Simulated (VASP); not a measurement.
# Al14Ag in VASP: further runs, part 2 of 2

VASP 6.6.1. The steps go on from the part before.

### Step 3. Single point, PBE

Input file INCAR:

```
SYSTEM = Al14Ag
  PREC = Accurate
  ENCUT = 400
  EDIFF = 1E-6
  ISMEAR = 1
  SIGMA = 0.1
  LREAL = .False.
  LASPH = .True.
  NELM = 120
  ALGO = Normal
  ISIF = 2
  LWAVE = .False.
  LCHARG = .True.
  LDIPOL = .True.
  IDIPOL = 3
  DIPOL = 0.5 0.5 0.500
  GGA = PE
  LELF = .True.
  LVHAR = .True.
  LVACPOTAV = .True.
  NBANDS = 40
  GGA_COMPAT = .False.
  NELMDL = -8
```

Input file KPOINTS:

```
regular mesh
0
Gamma
  9 9 1
  0 0 0
```

Input file POSCAR:

```
Al14Ag
1.0
    4.2859434061      2.4744905793      0.0000000000
   -4.2859434061      2.4744905793      0.0000000000
    0.0000000000      0.0000000000     21.3318960504
Al Ag
14 1
Direct
    0.0002401858      0.0000000000      0.2804446492
    0.3333333333      0.6669068525      0.2804446492
    0.6664264809      0.3330931475      0.2804446492
    0.3333333333      1.0000000000      0.3909490057
    0.6666666667      0.6666666667      0.3908660873
    0.0000000000      0.3333333333      0.3908660873
    0.6672631199      1.0000000000      0.4992406276
   -0.0005964532      0.6660702134      0.4992406276
    0.3333333333      0.3339297866      0.4992406276
    0.0016642083      0.0000000000      0.6084639293
    0.3333333333      0.6683308749      0.6084639293
    0.6650024584      0.3316691251      0.6084639293
    0.6666666667      0.6666666667      0.7203184284
    0.0000000000      0.3333333333      0.7203184284
    0.3333333333      1.0000000000      0.7222202086
```

Potentials or basis: VASP PAW PBE potentials, release 64 (Al, Ag).

On the command line:

```console
$ cat potpaw_PBE.64/Al/POTCAR potpaw_PBE.64/Ag/POTCAR > POTCAR
$ mpirun -np 1 vasp_std > vasp.out
```

OUTCAR:

```text
SYSTEM = Al14Ag
   PREC = Accurate
   ENCUT = 400
   EDIFF = 1E-6
   ISMEAR = 1
   LREAL = .False.
   LASPH = .True.
   NELM = 120
   ISIF = 2
   GGA = PE
   NELMDL = -8

 ion  position               nearest neighbor table
   1  0.000  0.000  0.280-   2 2.86   3 2.86   3 2.86   3 2.86   2 2.86   2 2.86   6 2.88   5 2.88
                             4 2.88
   2  0.333  0.667  0.280-   1 2.86   3 2.86   3 2.86   1 2.86   1 2.86   3 2.86   6 2.88   5 2.88
                             4 2.88
   3  0.666  0.333  0.280-   2 2.86   1 2.86   1 2.86   2 2.86   1 2.86   2 2.86   6 2.88   5 2.88
                             4 2.88
   4  0.333  0.000  0.391-   8 2.84   7 2.84   9 2.84   6 2.86   5 2.86   5 2.86   5 2.86   6 2.86
                             6 2.86   1 2.88   2 2.88   3 2.88
   5  0.667  0.667  0.391-   7 2.84   8 2.84   9 2.84   6 2.86   6 2.86   6 2.86   4 2.86   4 2.86
                             4 2.86   1 2.88   2 2.88   3 2.88
   6  0.000  0.333  0.391-   9 2.84   8 2.84   7 2.84   5 2.86   5 2.86   5 2.86   4 2.86   4 2.86
                             4 2.86   1 2.88   3 2.88   2 2.88
   7  0.667  0.000  0.499-   5 2.84   6 2.84   4 2.84  12 2.85  11 2.85   8 2.85   9 2.85   9 2.85
                             8 2.85  10 2.86   8 2.86   9 2.86
   8  0.999  0.666  0.499-   6 2.84   5 2.84   4 2.84  11 2.85  10 2.85   9 2.85   7 2.85   7 2.85
                             9 2.85  12 2.86   7 2.86   9 2.86
   9  0.333  0.334  0.499-   6 2.84   5 2.84   4 2.84  10 2.85  12 2.85   8 2.85   7 2.85   7 2.85
[... 723 lines left out ...]
  Total       -5.0121912     -5.0121912     -0.0980899      0.0000000     -0.0000000      0.0000000
  in kB      -17.7478814    -17.7478814     -0.3473305      0.0000000     -0.0000000      0.0000000
  external PRESSURE =     -11.9476978 kB  Pullay stress =       0.0000000 kB

 VOLUME and BASIS-vectors are now :
 -----------------------------------------------------------------------------
  energy-cutoff  :      400.00
  volume of cell :      452.47
      direct lattice vectors                 reciprocal lattice vectors
     4.285943406  2.474490579  0.000000000     0.116660430  0.202061792  0.000000000
    -4.285943406  2.474490579  0.000000000    -0.116660430  0.202061792  0.000000000
     0.000000000  0.000000000 21.331896050     0.000000000  0.000000000  0.046878158

 POSITION                                       TOTAL-FORCE (eV/Angst)
 -----------------------------------------------------------------------------------
      0.00103      0.00059      5.98242         0.000190      0.000109     -0.000708
     -1.42968      2.47508      5.98242        -0.000190      0.000109     -0.000708
      1.42865      2.47330      5.98242         0.000000     -0.000219     -0.000708
      1.42865      0.82483      8.33968         0.000000      0.000000     -0.000116
      0.00000      3.29932      8.33791         0.000000      0.000000      0.001825
     -1.42865      0.82483      8.33791         0.000000      0.000000      0.001825
      2.85985      1.65114     10.64975         0.000576      0.000332     -0.000743
      1.42865      4.12120     10.64975         0.000000     -0.000665     -0.000743
     -0.00256      1.65114     10.64975        -0.000576      0.000332     -0.000743
      0.00713      0.00412     12.97969         0.000638      0.000368      0.001118
     -1.43578      2.47861     12.97969        -0.000638      0.000368      0.001118
      1.42865      2.46625     12.97969         0.000000     -0.000737      0.001118
      0.00000      3.29932     15.36576         0.000000      0.000000     -0.004430
     -1.42865      0.82483     15.36576         0.000000      0.000000     -0.004430
      1.42865      0.82483     15.40633         0.000000      0.000000      0.006327
 -----------------------------------------------------------------------------------
    total drift:                                0.000003      0.000001      0.000155

  FREE ENERGIE OF THE ION-ELECTRON SYSTEM (eV)
  ---------------------------------------------------
  free  energy   TOTEN  =       -53.2005630620 eV

  energy  without entropy=      -53.2011086039  energy(sigma->0) =      -53.20074491

 vacuum level on the upper side and lower side of the slab         6.780         6.740
```

OSZICAR:

```text
N       E                     dE             d eps       ncg     rms          rms(c)
DAV:   1     0.136607747542E+03    0.13661E+03   -0.15621E+04   960   0.824E+02
DAV:   2    -0.457680127778E+02   -0.18238E+03   -0.17137E+03  1216   0.154E+02
DAV:   3    -0.560443813565E+02   -0.10276E+02   -0.99587E+01  1288   0.342E+01
[... 19 lines left out ...]
DAV:  23    -0.532005079785E+02   -0.60089E-04   -0.64547E-06   848   0.870E-03    0.824E-03
DAV:  24    -0.532005530172E+02   -0.45039E-04   -0.12481E-05   976   0.113E-02    0.363E-03
DAV:  25    -0.532005588076E+02   -0.57904E-05   -0.23109E-06   848   0.614E-03    0.223E-03
DAV:  26    -0.532005627225E+02   -0.39149E-05   -0.24597E-06   800   0.672E-03    0.676E-04
DAV:  27    -0.532005630620E+02   -0.33950E-06   -0.34663E-07   744   0.268E-03
   1 F= -.53200563E+02 E0= -.53200745E+02  d E =0.545542E-03
```

stdout:

```text
POSCAR found type information on POSCAR AlAg
 POSCAR found :  2 types and      15 ions
 scaLAPACK will be used
 LDA part: xc-table for (Slater+PW92), standard interpolation
 POSCAR, INCAR and KPOINTS ok, starting setup
 FFT: planning ... GRIDC
 FFT: planning ... GRID_SOFT
 FFT: planning ... GRID
 WAVECAR not read
 entering main loop
 -----------------------------------------------------------------------------
|                                                                             |
|           W    W    AA    RRRRR   N    N  II  N    N   GGGG   !!!           |
|           W    W   A  A   R    R  NN   N  II  NN   N  G    G  !!!           |
|           W    W  A    A  R    R  N N  N  II  N N  N  G       !!!           |
|           W WW W  AAAAAA  RRRRR   N  N N  II  N  N N  G  GGG   !            |
|           WW  WW  A    A  R   R   N   NN  II  N   NN  G    G                |
|           W    W  A    A  R    R  N    N  II  N    N   GGGG   !!!           |
|                                                                             |
|     Did not find any points to average over, which means that no vacuum     |
|     field-free region was found. Please increase the size of  your cell     |
|     in the dimension of the dipole correction to obtain accurate            |
|     workfunction values.                                                    |
|                                                                             |
 -----------------------------------------------------------------------------
```

It took 4.9 min on 1 thread of Intel Xeon 8481C, shared host; peak memory 0.43 GiB.

Results:

* Free energy: -53.2006 eV
* Largest force: 0.006 eV/Å
* Band gap on the k mesh: zero (an odd number of electrons rules out a gap without spin polarisation)

Forces on the atoms (eV/Å):
```
Al   0.000  0.000 -0.001
Al   0.000  0.000 -0.001
Al   0.000  0.000 -0.001
Al   0.000  0.000  0.000
Al   0.000  0.000  0.002
Al   0.000  0.000  0.002
Al   0.001  0.000 -0.001
Al   0.000 -0.001 -0.001
Al  -0.001  0.000 -0.001
Al   0.001  0.000  0.001
Al  -0.001  0.000  0.001
Al   0.000 -0.001  0.001
Al   0.000  0.000 -0.004
Al   0.000  0.000 -0.004
Ag   0.000  0.000  0.006
```
